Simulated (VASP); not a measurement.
# YbNi3H2 in VASP: single point with PBE

Aim: the single point of YbNi3H2 with PBE.

All numbers are computed with VASP 6.6.1; they aren't measurements. Logs are shortened: lines on timing, memory, paths and dates and some standing lists are left out, and cuts for length are marked.

## (1) The cell of the first run

The typed cell holds 6 atoms: a = 5.047 Å, b = 5.047 Å, c = 3.058 Å, α = 90.00°, β = 90.00°, γ = 120.00°.

## (2) Single point, PBE

Input file POSCAR:

```
YbNi3H2
1.0
    5.0471510000      0.0000000000      0.0000000000
   -2.5235760000      4.3709640000      0.0000000000
    0.0000000000      0.0000000000      3.0576520000
Ni Yb H
3 1 2
Direct
    0.5000000000      0.0000000000      0.5000000000
    0.5000000000      0.5000000000      0.5000000000
    0.0000000000      0.5000000000      0.5000000000
    0.0000000000      0.0000000000      0.0000000000
    0.3333000000      0.6667000000      0.0000000000
    0.6666000000      0.3333000000      0.0000000000
```

Input file INCAR.step1:

```
SYSTEM = YbNi3H2
PREC = Accurate
ENCUT = 520
EDIFF = 1E-7
ISMEAR = 0
SIGMA = 0.1777
LREAL = .False.
LASPH = .True.
NELM = 60
ALGO = Normal
ISIF = 2
LWAVE = .False.
LCHARG = .True.
LMAXMIX = 6
GGA = PE
NBANDS = 37
```

Input file KPOINTS.step1:

```
Automatic mesh
0
Gamma
  6 6 8
  0 0 0
```

Input file INCAR.step2:

```
SYSTEM = YbNi3H2
PREC = Accurate
ENCUT = 520
EDIFF = 1E-7
ISMEAR = -5
SIGMA = 0.1777
LREAL = .False.
LASPH = .True.
NELM = 60
ALGO = Normal
ISIF = 2
LWAVE = .False.
LCHARG = .False.
LMAXMIX = 6
GGA = PE
LORBIT = 11
NBANDS = 37
NEDOS = 1001
ICHARG = 11
```

Input file KPOINTS.step2:

```
Automatic mesh
0
Gamma
  9 9 12
  0 0 0
```

Potentials or basis: VASP PAW PBE potentials, release 64 (Ni, Yb, H).

Started as:

```bash
cat potpaw_PBE.64/Ni/POTCAR potpaw_PBE.64/Yb/POTCAR potpaw_PBE.64/H/POTCAR > POTCAR
cp INCAR.step1 INCAR
cp KPOINTS.step1 KPOINTS
mpirun -np 1 vasp_std > vasp.out
cp INCAR.step2 INCAR
cp KPOINTS.step2 KPOINTS
mpirun -np 1 vasp_std > vasp.out
```

OUTCAR:

```text
SYSTEM = YbNi3H2
   PREC = Accurate
   ENCUT = 520
   EDIFF = 1E-7
   ISMEAR = -5
   LREAL = .False.
   LASPH = .True.
   NELM = 60
   ISIF = 2
   GGA = PE
   LORBIT = 11
   ICHARG = 11

 ion  position               nearest neighbor table
   1  0.500  0.000  0.500-   3 2.52   3 2.52   2 2.52   2 2.52   4 2.95   4 2.95   4 2.95   4 2.95

   2  0.500  0.500  0.500-   3 2.52   3 2.52   1 2.52   1 2.52   4 2.95   4 2.95   4 2.95   4 2.95

   3  0.000  0.500  0.500-   2 2.52   2 2.52   1 2.52   1 2.52   4 2.95   4 2.95   4 2.95   4 2.95

   4  0.000  0.000  0.000-   1 2.95   1 2.95   1 2.95   1 2.95   2 2.95   2 2.95   2 2.95   2 2.95
                             3 2.95   3 2.95   3 2.95   3 2.95
   5  0.333  0.667  0.000-
   6  0.667  0.333  0.000-

  LATTYP: Found a hexagonal cell.
 ALAT       =     5.0471510000
 C/A-ratio  =     0.6058174206

  Lattice vectors:

 A1 = (   5.0471510000,   0.0000000000,   0.0000000000)
 A2 = (  -2.5235760000,   4.3709640000,   0.0000000000)
 A3 = (   0.0000000000,   0.0000000000,   3.0576520000)

Analysis of symmetry for initial positions (statically):
=====================================================================
 Subroutine PRICEL returns:
 Original cell was already a primitive cell.

 Routine SETGRP: Setting up the symmetry group for a
 hexagonal supercell.

 Subroutine GETGRP returns: Found  4 space group operations
 (whereof  4 operations were pure point group operations)
 out of a pool of 24 trial point group operations.

The static configuration has the point symmetry C_2v.

Analysis of symmetry for dynamics (positions and initial velocities):
=====================================================================
 Subroutine PRICEL returns:
 Original cell was already a primitive cell.

 Routine SETGRP: Setting up the symmetry group for a
 hexagonal supercell.

 Subroutine GETGRP returns: Found  4 space group operations
 (whereof  4 operations were pure point group operations)
 out of a pool of 24 trial point group operations.

The dynamic configuration has the point symmetry C_2v.

 Subroutine INISYM returns: Found  4 space group operations
 (whereof  4 operations are pure point group operations),
 and found     1 'primitive' translations

----------------------------------------------------------------------------------------

                                     Primitive cell

  volume of cell :      67.4546

  direct lattice vectors                    reciprocal lattice vectors
     5.047151000  0.000000000  0.000000000     0.198131580  0.114391265  0.000000000
    -2.523576000  4.370964000  0.000000000     0.000000000  0.228782484  0.000000000
     0.000000000  0.000000000  3.057652000     0.000000000  0.000000000  0.327048336

  length of vectors
     5.047151000  5.047153863  3.057652000     0.228782613  0.228782484  0.327048336

  position of ions in fractional coordinates (direct lattice)
     0.500000000  0.000000000  0.500000000
     0.500000000  0.500000000  0.500000000
     0.000000000  0.500000000  0.500000000
     0.000000000  0.000000000  0.000000000
     0.333300000  0.666700000  0.000000000
     0.666600000  0.333300000  0.000000000

  ion indices of the primitive-cell ions
   primitive index   ion index
                 1           1
                 2           2
                 3           3
                 4           4
                 5           5
                 6           6

----------------------------------------------------------------------------------------

 KPOINTS: Automatic mesh

Automatic generation of k-mesh.
 Grid dimensions read from file:
 generate k-points for:    9    9   12

 Generating k-lattice:

  Cartesian coordinates                     Fractional coordinates (reciprocal lattice)
     0.022014620  0.012710141  0.000000000     0.111111111  0.000000000  0.000000000
     0.000000000  0.025420276  0.000000000     0.000000000  0.111111111  0.000000000
     0.000000000  0.000000000  0.027254028     0.000000000  0.000000000  0.083333333

  Length of vectors
     0.025420290  0.025420276  0.027254028

  Shift w.r.t. Gamma in fractional coordinates (k-lattice)
     0.000000000  0.000000000  0.000000000

 TETIRR: Found   2466 inequivalent tetrahedra from     5832

 Subroutine IBZKPT returns following result:
 ===========================================

 Found    175 irreducible k-points:

 Following reciprocal coordinates:
            Coordinates               Weight
  0.000000  0.000000  0.000000      1.000000
  0.111111  0.000000  0.000000      4.000000
  0.000000  0.111111  0.000000      2.000000
  0.222222  0.000000  0.000000      4.000000
  0.000000  0.222222  0.000000      2.000000
  0.333333  0.000000  0.000000      4.000000
[... 16 lines left out ...]
 -0.222222 -0.444444  0.000000      4.000000
  0.444444  0.333333  0.000000      4.000000
 [... further k-points ...]
   k-points           NKPTS =    175   k-points in BZ     NKDIM =    175   number of bands    NBANDS=     37
   number of dos      NEDOS =   1001   number of ions     NIONS =      6
   total plane-waves  NPLWV =  38400
   dimension x,y,z NGX =    40 NGY =   40 NGZ =   24
   dimension x,y,z NGXF=    80 NGYF=   80 NGZF=   48
   ions per type =               3   1   2
   NGX,Y,Z   is equivalent  to a cutoff of  13.18, 13.18, 13.05 a.u.
   NGXF,Y,Z  is equivalent  to a cutoff of  26.35, 26.35, 26.10 a.u.
 SYSTEM =  YbNi3H2
   PREC   = accura    normal or accurate (medium, high low for compatibility)
   ISTART =      0    job   : 0-new  1-cont  2-samecut
   ICHARG =     11    charge: 1-file 2-atom 10-const
   ISPIN  =      1    spin polarized calculation?
   LNONCOLLINEAR =      F non collinear calculations
   LSORBIT =      F    spin-orbit coupling
   LASPH  =      T    aspherical Exc in radial PAW
   ENCUT  =  520.0 eV  38.22 Ry    6.18 a.u.   9.38  9.38  5.69*2*pi/ulx,y,z
   NELM   =     60;   NELMIN=  2; NELMDL=  0     # of ELM steps
   EDIFF  = 0.1E-06   stopping-criterion for ELM
   LREAL  =      F    real-space projection
   EDIFFG = 0.1E-05   stopping-criterion for IOM
   NSW    =      0    number of steps for IOM
   IBRION =     -1    ionic relax: 0-MD 1-quasi-New 2-CG
   NFREE  =      0    steps in history (QN), initial steepest desc. (CG)
   ISIF   =      2    stress and relaxation
   ISYM   =      2    0-nonsym 1-usesym 2-fastsym
   POTIM  = 0.5000    time-step for ionic-motion
   TEBEG  =    0.0;   TEEND  =   0.0 temperature during run
   PSTRESS=    0.0 pullay stress
   NELECT =      56.0000    total number of electrons
   NUPDOWN=      -1.0000    fix difference up-down
   EMIN   =  10.00;   EMAX   =-10.00  energy-range for DOS
   EFERMI =   0.00;   METHOD = LEGACY
   ISMEAR =    -5;   SIGMA  =   0.18  broadening in eV -4-tet -1-fermi 0-gaus
   EFERMI_NEDOS =   21; number of points for ismear=-14 and -15
   IALGO  =     38    algorithm
   IMIX   =      4    mixing-type and parameters
     AMIX     =   0.40;   BMIX     =  1.00
     AMIX_MAG =   1.60;   BMIX_MAG =  1.00
  volume/ion in A,a.u.               =      11.24        75.87
  Fermi-wavevector in a.u.,A,eV,Ry     =   1.538628  2.907585 32.210110  2.367376
  Thomas-Fermi vector in A             =   2.644970
   LORBIT       =     11    0 simple, 1 ext, 2 COOP (PROOUT), +10 PAW based schemes
   GGA     = PE    functional components
   LHFCALC =     F    Hartree Fock is set to
   AEXX    =    0.0000 exact exchange contribution
   IVDW    =     0    specifies the selected vdW correction
   LEPSILON=     F    determine dielectric tensor
   LRPA    =     F    only Hartree local field effects (RPA)
 non-spin polarized calculation
 Fermi weights with tetrahedron method with Bloechl corrections
  energy-cutoff  :      520.00
  volume of cell :       67.45
 maximum number of plane-waves:      1836
 NGX is ok and might be reduce to    40

 number of electron      55.9999993 magnetization

 Free energy of the ion-electron system (eV)
  ---------------------------------------------------
  ext. energy  EPLUGINS =         0.00000000
  ---------------------------------------------------
  free energy    TOTEN  =       -26.58353638 eV

  energy without entropy =      -26.58353638  energy(sigma->0) =      -26.58353638

 E-fermi :   5.3713     XC(G=0): -11.9238

 val. band max:        5.3892673405   @ k =  -0.1111  -0.4444   0.5000
 cond. band min:       5.3563745605   @ k =   0.3333   0.3333   0.2500
 fundamental gap:     -0.0328927800
 Fermi energy:         5.3712668638

 k-point     1 :       0.0000    0.0000    0.0000
  band No.  band energies     occupation
      1     -45.8208      2.00000
      2     -18.1077      2.00000
      3     -18.1077      2.00000
      4     -17.6859      2.00000
      5      -3.5630      2.00000
      6       0.8574      2.00000
[... 29 lines left out ...]
     36      12.8060      0.00000
     37      13.6035      0.00000

 k-point     2 :       0.1111    0.0000    0.0000
  band No.  band energies     occupation
      1     -45.8207      2.00000
      2     -18.1106      2.00000
      3     -18.1085      2.00000
      4     -17.6860      2.00000
      5      -3.4598      2.00000
      6       0.5500      2.00000
[... 29 lines left out ...]
     36      12.7558      0.00000
     37      14.1183      0.00000
[... 838 lines left out ...]
     36      12.0315      0.00000
     37      13.1307      0.00000

 k-point    24 :       0.4444    0.3333    0.0000
  band No.  band energies     occupation
      1     -45.8205      2.00000
      2     -18.1287      2.00000
      3     -18.1200      2.00000
      4     -17.6872      2.00000
      5      -1.9969      2.00000
      6      -1.3161      2.00000
[... 29 lines left out ...]
     36      12.0315      0.00000
     37      13.1306      0.00000

 [... further k-points ...]

------------------------ aborting loop because EDIFF is reached ----------------------------------------

  FORCE on cell =-STRESS in cart. coord.  units (eV):
  Direction    XX          YY          ZZ          XY          YZ          ZX
  --------------------------------------------------------------------------------------
  -------------------------------------------------------------------------------------
  Total      -48.1746669    -48.1817286    -47.2752191      0.0000055      0.0000000      0.0000000
  in kB    -1144.2415647  -1144.4092940  -1122.8779400      0.0001309      0.0000000      0.0000000
  external PRESSURE =   -1137.1762662 kB  Pullay stress =       0.0000000 kB

 VOLUME and BASIS-vectors are now :
 -----------------------------------------------------------------------------
  energy-cutoff  :      520.00
  volume of cell :       67.45
      direct lattice vectors                 reciprocal lattice vectors
     5.047151000  0.000000000  0.000000000     0.198131580  0.114391265  0.000000000
    -2.523576000  4.370964000  0.000000000     0.000000000  0.228782484  0.000000000
     0.000000000  0.000000000  3.057652000     0.000000000  0.000000000  0.327048336

 POSITION                                       TOTAL-FORCE (eV/Angst)
 -----------------------------------------------------------------------------------
      2.52358      0.00000      1.52883        -0.000133      0.000000      0.000000
      1.26179      2.18548      1.52883         0.000212     -0.000199      0.000000
     -1.26179      2.18548      1.52883         0.000212      0.000199      0.000000
      0.00000      0.00000      0.00000         0.000041      0.000000      0.000000
     -0.00025      2.91412      0.00000        -0.000167      0.000087      0.000000
      2.52332      1.45684      0.00000        -0.000167     -0.000087      0.000000
 -----------------------------------------------------------------------------------
    total drift:                                0.000013      0.000000     -0.000000

  FREE ENERGIE OF THE ION-ELECTRON SYSTEM (eV)
  ---------------------------------------------------
  free  energy   TOTEN  =       -26.5835363838 eV

  energy  without entropy=      -26.5835363838  energy(sigma->0) =      -26.58353638

 total charge

# of ion       s       p       d       f       tot
--------------------------------------------------
    1        0.440   0.344   8.370   0.000   9.155
    2        0.440   0.344   8.370   0.000   9.155
    3        0.440   0.344   8.370   0.000   9.155
    4        2.193   6.057   0.481  13.645  22.376
    5        0.414   0.018   0.000   0.000   0.432
    6        0.414   0.018   0.000   0.000   0.432
--------------------------------------------------
tot          4.341   7.127  25.592  13.645  50.704
```

Run time: 14 min. Hardware: 1 thread of Intel Xeon Platinum 8259CL at 2.50GHz (Skylake/Cascade Lake), shared host; peak memory 0.52 GiB.

Results:

| Item | Value |
| --- | --- |
| Valence electrons inside the program's atomic spheres | Ni 9.15; Yb 22.38; H 0.43 |

Caveat: spin-orbit coupling is left out, which moves the levels of the heavy elements. Spin polarisation is off, so any magnetic state and its effect on volume and gap are missing.
